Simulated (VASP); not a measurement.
# Si (P-4m2) in VASP: notebook, part 2 of 2

VASP 6.6.1.

## (3) Single point, LDA (atoms displaced along a vibrational mode, the cell strained)

The input, INCAR:

```
ALGO = Normal
EDIFF = 1E-7
ENCUT = 520
ISIF = 2
ISMEAR = 0
LASPH = T
LCHARG = T
LELF = T
LREAL = F
LVHAR = T
LWAVE = F
NBANDS = 16
NELM = 60
PREC = Accurate
SIGMA = 0.05
```

The input, KPOINTS:

```
k-points
0
Gamma
  10 10 6
```

The input, POSCAR:

```
Si
1.0
    0.0000000000     -2.7007989451     -2.7007989451
    0.0000000000      2.7007989451     -2.7007989451
    5.0234860379      0.0000000000      0.0000000000
Si
4
Direct
    0.5000000000      0.5000000000     -0.0183279100
    0.0000000000      0.0000000000      0.5183279100
    0.0000000000      0.5000000000      0.2500000000
    0.5000000000      0.0000000000      0.7500000000
```

Potentials or basis: VASP PAW LDA potentials, release 64 (Si).

On the command line:

```
$ cat potpaw_LDA.64/Si/POTCAR > POTCAR
$ mpirun -np 1 vasp_std > vasp.out
```

OUTCAR:

```text
EDIFF = 1E-7
   ENCUT = 520
   ISIF = 2
   ISMEAR = 0
   LASPH = T
   LREAL = F
   NELM = 60
   PREC = Accurate

 ion  position               nearest neighbor table
   1  0.500  0.500  0.982-   4 2.24   4 2.24   3 2.34   3 2.34
   2  0.000  0.000  0.518-   4 2.24   4 2.24   3 2.34   3 2.34
   3  0.000  0.500  0.250-   1 2.34   2 2.34   2 2.34   1 2.34
   4  0.500  0.000  0.750-   1 2.24   2 2.24   1 2.24   2 2.24

  LATTYP: Found a simple tetragonal cell.
 ALAT       =     3.8195064974
 C/A-ratio  =     1.3152186130

  Lattice vectors:

 A1 = (   0.0000000000,  -2.7007989451,  -2.7007989451)
 A2 = (   0.0000000000,   2.7007989451,  -2.7007989451)
 A3 = (   5.0234860379,   0.0000000000,   0.0000000000)

Analysis of symmetry for initial positions (statically):
=====================================================================
 Subroutine PRICEL returns:
 Original cell was already a primitive cell.

 Routine SETGRP: Setting up the symmetry group for a
 simple tetragonal supercell.

 Subroutine GETGRP returns: Found  8 space group operations
 (whereof  4 operations were pure point group operations)
 out of a pool of 16 trial point group operations.

The static configuration has the point symmetry C_2v.
 The point group associated with its full space group is D_2d.

Analysis of symmetry for dynamics (positions and initial velocities):
=====================================================================
 Subroutine PRICEL returns:
 Original cell was already a primitive cell.

 Routine SETGRP: Setting up the symmetry group for a
 simple tetragonal supercell.

[... 124 lines left out ...]
   ISMEAR =     0;   SIGMA  =   0.05  broadening in eV -4-tet -1-fermi 0-gaus
   EFERMI_NEDOS =   21; number of points for ismear=-14 and -15
   IALGO  =     38    algorithm
   IMIX   =      4    mixing-type and parameters
     AMIX     =   0.40;   BMIX     =  1.00
     AMIX_MAG =   1.60;   BMIX_MAG =  1.00
  volume/ion in A,a.u.               =      18.32       123.64
  Fermi-wavevector in a.u.,A,eV,Ry     =   0.985768  1.862832 13.221318  0.971739
  Thomas-Fermi vector in A             =   2.117100
   LORBIT       =      0    0 simple, 1 ext, 2 COOP (PROOUT), +10 PAW based schemes
   GGA     = CA    functional components
   LHFCALC =     F    Hartree Fock is set to
   AEXX    =    0.0000 exact exchange contribution
   IVDW    =     0    specifies the selected vdW correction
   LEPSILON=     F    determine dielectric tensor
   LRPA    =     F    only Hartree local field effects (RPA)
 non-spin polarized calculation
 Gauss-broadening in eV      SIGMA  =   0.05
  energy-cutoff  :      520.00
  volume of cell :       73.29
 maximum number of plane-waves:      1992
   NGX = 15   NGY = 15   NGZ = 19

 number of electron      16.0000000 magnetization

 Free energy of the ion-electron system (eV)
  ---------------------------------------------------
  ext. energy  EPLUGINS =         0.00000000
  ---------------------------------------------------
  free energy    TOTEN  =       -23.48340783 eV

  energy without entropy =      -23.48300620  energy(sigma->0) =      -23.48320702

 E-fermi :   6.6869     XC(G=0):  -9.9492

 val. band max:        6.6707947673   @ k =   0.0000   0.0000   0.1667
 cond. band min:       6.7284633760   @ k =   0.0000   0.0000   0.0000
 fundamental gap:      0.0576686087
 Fermi energy:         6.6869293204

 k-point     1 :       0.0000    0.0000    0.0000
  band No.  band energies     occupation
      1      -5.9080      2.00000
      2      -1.0562      2.00000
      3      -1.0494      2.00000
      4       3.1778      2.00000
      5       3.1778      2.00000
      6       6.5231      2.00000
[... 433 lines left out ...]
      3       0.0235      2.00000
      4       2.5142      2.00000
      5       3.5762      2.00000
      6       3.8746      2.00000
[... 8 lines left out ...]
     15      13.1298      0.00000
     16      13.9212      0.00000

 [... further k-points ...]

------------------------ aborting loop because EDIFF is reached ----------------------------------------

  FORCE on cell =-STRESS in cart. coord.  units (eV):
  Direction    XX          YY          ZZ          XY          YZ          ZX
  --------------------------------------------------------------------------------------
  -------------------------------------------------------------------------------------
  Total        5.0445479      3.1779385      3.1779385      0.0000000     -0.0000000      0.0000000
  in kB      110.2841563     69.4762491     69.4762491      0.0000000     -0.0000000      0.0000000
  external PRESSURE =      83.0788848 kB  Pullay stress =       0.0000000 kB

 VOLUME and BASIS-vectors are now :
 -----------------------------------------------------------------------------
  energy-cutoff  :      520.00
  volume of cell :       73.29
      direct lattice vectors                 reciprocal lattice vectors
     0.000000000 -2.700798945 -2.700798945     0.000000000 -0.185130404 -0.185130404
     0.000000000  2.700798945 -2.700798945     0.000000000  0.185130404 -0.185130404
     5.023486038  0.000000000  0.000000000     0.199064951  0.000000000  0.000000000

 POSITION                                       TOTAL-FORCE (eV/Angst)
 -----------------------------------------------------------------------------------
      4.93142      0.00000     -2.70080         1.665763     -0.000000      0.000000
      2.60381      0.00000      0.00000        -1.665763      0.000000     -0.000000
      1.25587      1.35040     -1.35040        -0.000000     -0.000000      0.000000
      3.76761     -1.35040     -1.35040        -0.000000     -0.000000      0.000000
 -----------------------------------------------------------------------------------
    total drift:                               -0.000000      0.000000     -0.000000

  FREE ENERGIE OF THE ION-ELECTRON SYSTEM (eV)
  ---------------------------------------------------
  free  energy   TOTEN  =       -23.4834078338 eV

  energy  without entropy=      -23.4830062003  energy(sigma->0) =      -23.48320702
```

Wall time 38 s (1 thread of AMD EPYC 9R45 (Zen 5), shared host); peak memory 0.16 GiB.

What came out:

* Free energy: -23.4834 eV
* Pressure: 8.3 GPa
* Largest force: 1.666 eV/Å
* Band gap on the k mesh: 0.01 eV (least direct gap 0.13 eV)

Forces in eV/Å, atoms in the order of the input:
```
Si   1.666  0.000  0.000
Si  -1.666  0.000  0.000
Si   0.000  0.000  0.000
Si   0.000  0.000  0.000
```

Levels at points of the mesh, in eV from the valence-band top:
| k point | band 6 | band 7 | band 8 | band 9 | band 10 | band 11 |
| --- | --- | --- | --- | --- | --- | --- |
| (0.00, 0.00, 0.00) | -0.13 | -0.06 | -0.06 | 0.07 | 0.55 | 2.54 |
| (0.50, 0.00, 0.00) | -3.58 | -2.11 | -1.47 | 1.72 | 2.24 | 4.89 |
| (0.50, 0.50, 0.00) | -2.79 | -2.79 | -2.68 | 0.29 | 0.71 | 0.71 |
| (0.00, 0.00, 0.50) | -2.70 | -1.91 | -1.91 | 0.44 | 0.72 | 3.15 |
| (0.50, 0.00, 0.50) | -1.21 | -0.91 | -0.80 | 1.46 | 1.68 | 2.76 |
| (0.50, 0.50, 0.50) | -4.22 | -4.22 | -4.14 | 4.62 | 4.89 | 4.89 |

Caveat: the cell differs from its parent crystal (atoms displaced along a vibrational mode, the cell strained); the cell stands under pressure; forces of over 1 eV/Å act on the atoms, so gaps and moduli don't describe the material at rest. A k mesh can miss the band edges.

## (4) Single point, LDA (atoms displaced along a vibrational mode, the cell strained)

INCAR is that of step 3.

KPOINTS is that of step 3.

The input, POSCAR:

```
Si
1.0
    0.0000000000     -2.7007989451     -2.7007989451
    0.0000000000      2.7007989451     -2.7007989451
    5.1493432687      0.0000000000      0.0000000000
Si
4
Direct
    0.5000000000      0.5000000000     -0.0244372133
    0.0000000000      0.0000000000      0.5244372133
    0.0000000000      0.5000000000      0.2500000000
    0.5000000000      0.0000000000      0.7500000000
```

Potentials or basis: VASP PAW LDA potentials, release 64 (Si).

On the command line:

```
$ cat potpaw_LDA.64/Si/POTCAR > POTCAR
$ mpirun -np 1 vasp_std > vasp.out
```

OUTCAR:

```text
EDIFF = 1E-7
   ENCUT = 520
   ISIF = 2
   ISMEAR = 0
   LASPH = T
   LREAL = F
   NELM = 60
   PREC = Accurate

 ion  position               nearest neighbor table
   1  0.500  0.500  0.976-   4 2.24   4 2.24   3 2.38   3 2.38
   2  0.000  0.000  0.524-   4 2.24   4 2.24   3 2.38   3 2.38
   3  0.000  0.500  0.250-   1 2.38   2 2.38   2 2.38   1 2.38
   4  0.500  0.000  0.750-   1 2.24   2 2.24   1 2.24   2 2.24

  LATTYP: Found a simple tetragonal cell.
 ALAT       =     3.8195064974
 C/A-ratio  =     1.3481697890

  Lattice vectors:

 A1 = (   0.0000000000,  -2.7007989451,  -2.7007989451)
 A2 = (   0.0000000000,   2.7007989451,  -2.7007989451)
 A3 = (   5.1493432687,   0.0000000000,   0.0000000000)

Analysis of symmetry for initial positions (statically):
=====================================================================
 Subroutine PRICEL returns:
 Original cell was already a primitive cell.

 Routine SETGRP: Setting up the symmetry group for a
 simple tetragonal supercell.

 Subroutine GETGRP returns: Found  8 space group operations
 (whereof  4 operations were pure point group operations)
 out of a pool of 16 trial point group operations.

The static configuration has the point symmetry C_2v.
 The point group associated with its full space group is D_2d.

Analysis of symmetry for dynamics (positions and initial velocities):
=====================================================================
 Subroutine PRICEL returns:
 Original cell was already a primitive cell.

 Routine SETGRP: Setting up the symmetry group for a
 simple tetragonal supercell.

[... 124 lines left out ...]
   ISMEAR =     0;   SIGMA  =   0.05  broadening in eV -4-tet -1-fermi 0-gaus
   EFERMI_NEDOS =   21; number of points for ismear=-14 and -15
   IALGO  =     38    algorithm
   IMIX   =      4    mixing-type and parameters
     AMIX     =   0.40;   BMIX     =  1.00
     AMIX_MAG =   1.60;   BMIX_MAG =  1.00
  volume/ion in A,a.u.               =      18.78       126.74
  Fermi-wavevector in a.u.,A,eV,Ry     =   0.977671  1.847530 13.004999  0.955840
  Thomas-Fermi vector in A             =   2.108387
   LORBIT       =      0    0 simple, 1 ext, 2 COOP (PROOUT), +10 PAW based schemes
   GGA     = CA    functional components
   LHFCALC =     F    Hartree Fock is set to
   AEXX    =    0.0000 exact exchange contribution
   IVDW    =     0    specifies the selected vdW correction
   LEPSILON=     F    determine dielectric tensor
   LRPA    =     F    only Hartree local field effects (RPA)
 non-spin polarized calculation
 Gauss-broadening in eV      SIGMA  =   0.05
  energy-cutoff  :      520.00
  volume of cell :       75.12
 maximum number of plane-waves:      2044
   NGX = 15   NGY = 15   NGZ = 19

 number of electron      15.9999999 magnetization

 Free energy of the ion-electron system (eV)
  ---------------------------------------------------
  ext. energy  EPLUGINS =         0.00000000
  ---------------------------------------------------
  free energy    TOTEN  =       -23.46546428 eV

  energy without entropy =      -23.46537566  energy(sigma->0) =      -23.46541997

 E-fermi :   6.4580     XC(G=0):  -9.8509

 val. band max:        6.4146532718   @ k =   0.0000   0.0000   0.0000
 cond. band min:       6.4839442798   @ k =   0.5000   0.5000   0.0000
 fundamental gap:      0.0692910081
 Fermi energy:         6.4580238013

 k-point     1 :       0.0000    0.0000    0.0000
  band No.  band energies     occupation
      1      -6.0359      2.00000
      2      -1.3496      2.00000
      3      -1.3347      2.00000
      4       3.0470      2.00000
      5       3.0470      2.00000
      6       6.2226      2.00000
[... 433 lines left out ...]
      3      -0.2309      2.00000
      4       2.2461      2.00000
      5       3.4241      2.00000
      6       3.6836      2.00000
[... 8 lines left out ...]
     15      12.8420      0.00000
     16      13.5943      0.00000

 [... further k-points ...]

------------------------ aborting loop because EDIFF is reached ----------------------------------------

  FORCE on cell =-STRESS in cart. coord.  units (eV):
  Direction    XX          YY          ZZ          XY          YZ          ZX
  --------------------------------------------------------------------------------------
  -------------------------------------------------------------------------------------
  Total        3.2663306      2.4373678      2.4373678      0.0000000      0.0000000      0.0000000
  in kB       69.6633518     51.9834745     51.9834745      0.0000000      0.0000000      0.0000000
  external PRESSURE =      57.8767669 kB  Pullay stress =       0.0000000 kB

 VOLUME and BASIS-vectors are now :
 -----------------------------------------------------------------------------
  energy-cutoff  :      520.00
  volume of cell :       75.12
      direct lattice vectors                 reciprocal lattice vectors
     0.000000000 -2.700798945 -2.700798945     0.000000000 -0.185130404 -0.185130404
     0.000000000  2.700798945 -2.700798945     0.000000000  0.185130404 -0.185130404
     5.149343269  0.000000000  0.000000000     0.194199522  0.000000000  0.000000000

 POSITION                                       TOTAL-FORCE (eV/Angst)
 -----------------------------------------------------------------------------------
      5.02351      0.00000     -2.70080         2.233522      0.000000     -0.000000
      2.70051      0.00000      0.00000        -2.233522     -0.000000      0.000000
      1.28734      1.35040     -1.35040        -0.000000     -0.000000      0.000000
      3.86201     -1.35040     -1.35040         0.000000      0.000000     -0.000000
 -----------------------------------------------------------------------------------
    total drift:                               -0.000000      0.000000     -0.000000

  FREE ENERGIE OF THE ION-ELECTRON SYSTEM (eV)
  ---------------------------------------------------
  free  energy   TOTEN  =       -23.4654642798 eV

  energy  without entropy=      -23.4653756615  energy(sigma->0) =      -23.46541997
```

OSZICAR:

```text
N       E                     dE             d eps       ncg     rms          rms(c)
DAV:   1     0.263863270012E+02    0.26386E+02   -0.60005E+03  2688   0.823E+02
DAV:   2    -0.220840021896E+02   -0.48470E+02   -0.43728E+02  3640   0.126E+02
DAV:   3    -0.240608051331E+02   -0.19768E+01   -0.19627E+01  3696   0.241E+01
DAV:   4    -0.240840196548E+02   -0.23215E-01   -0.23210E-01  3344   0.339E+00
DAV:   5    -0.240844118655E+02   -0.39221E-03   -0.39220E-03  3784   0.417E-01    0.774E+00
DAV:   6    -0.236487690259E+02    0.43564E+00   -0.18928E-01  3152   0.213E+00    0.464E+00
DAV:   7    -0.234656391667E+02    0.18313E+00   -0.33233E-01  3176   0.279E+00    0.449E-01
DAV:   8    -0.234653637911E+02    0.27538E-03   -0.25506E-02  3336   0.899E-01    0.203E-01
DAV:   9    -0.234654591419E+02   -0.95351E-04   -0.76520E-04  3688   0.177E-01    0.757E-02
DAV:  10    -0.234654613035E+02   -0.21616E-05   -0.12360E-04  3272   0.559E-02    0.384E-02
DAV:  11    -0.234654647931E+02   -0.34896E-05   -0.82083E-06  3640   0.176E-02    0.542E-03
DAV:  12    -0.234654642995E+02    0.49360E-06   -0.16970E-06  3408   0.708E-03    0.187E-03
DAV:  13    -0.234654642798E+02    0.19712E-07   -0.20839E-07  3112   0.256E-03
   1 F= -.23465464E+02 E0= -.23465420E+02  d E =-.886183E-04
```

It took 38 s on 1 thread of AMD EPYC 9R45 (Zen 5), shared host; peak memory 0.16 GiB.

Results:

| Quantity | Value |
| --- | --- |
| Free energy | -23.4655 eV |
| Pressure | 5.8 GPa |
| Largest force | 2.234 eV/Å |
| Band gap on the k mesh | 0.07 eV (least direct gap 0.21 eV) |

Forces in eV/Å, atoms in the order of the input:
```
Si   2.234  0.000  0.000
Si  -2.234  0.000  0.000
Si   0.000  0.000  0.000
Si   0.000  0.000  0.000
```

Stress tensor (GPa, compression positive):
```
6.97 0.00 0.00
0.00 5.20 0.00
0.00 0.00 5.20
```

Levels at points of the mesh, in eV from the valence-band top:
```
           k point  band 4  band 5  band 6  band 7  band 8  band 9  band 10  band 11  band 12  band 13
(0.00, 0.00, 0.00)   -3.37   -3.37   -0.19    0.00    0.00    0.21     0.58     2.60     2.66     2.66
(0.50, 0.00, 0.00)   -5.42   -3.96   -3.55   -2.12   -1.22    1.71     2.44     4.74     4.97     5.28
(0.50, 0.50, 0.00)   -7.74   -3.00   -2.82   -2.82   -2.66    0.07     0.65     0.65     1.18     9.55
(0.00, 0.00, 0.50)   -3.14   -2.73   -2.73   -1.66   -1.66    0.47     0.86     3.05     3.40     5.71
(0.50, 0.00, 0.50)   -7.02   -1.99   -1.03   -0.98   -0.90    1.43     1.62     2.78     3.37     3.41
(0.50, 0.50, 0.50)   -7.42   -4.28   -4.11   -4.11   -4.04    4.26     4.65     4.65     4.96     5.42
```

Caveat: the cell differs from its parent crystal (atoms displaced along a vibrational mode, the cell strained); the cell stands under pressure; forces of over 1 eV/Å act on the atoms, so gaps and moduli don't describe the material at rest.

## (5) Summary

| cell | gap on the mesh (eV) | pressure (GPa) | largest force (eV/Å) |
| --- | --- | --- | --- |
| a = 3.820, b = 3.820, c = 5.023 Å, 4 atoms, atomic positions A | 0.08 | 8.6 | 2.21 |
| a = 3.820, b = 3.820, c = 5.023 Å, 4 atoms, atomic positions B | 0.01 | 8.3 | 1.67 |
| a = 3.820, b = 3.820, c = 5.149 Å, 4 atoms, atomic positions A | 0.07 | 5.8 | 2.23 |

Alike in all rows: task single point; level LDA; potentials or basis VASP PAW LDA potentials, release 64 (Si); no spin polarisation; k mesh 10 × 10 × 6; cutoff (eV) 520; smearing gaussian 0.05 eV.

Caveats: the cell stands under pressure; forces of over 1 eV/Å act on the atoms, so gaps and moduli don't describe the material at rest.

Absolute energies hang on the potentials; compare differences alone.

The gap in the log of VASP goes by the Fermi energy; the results here count the filled bands.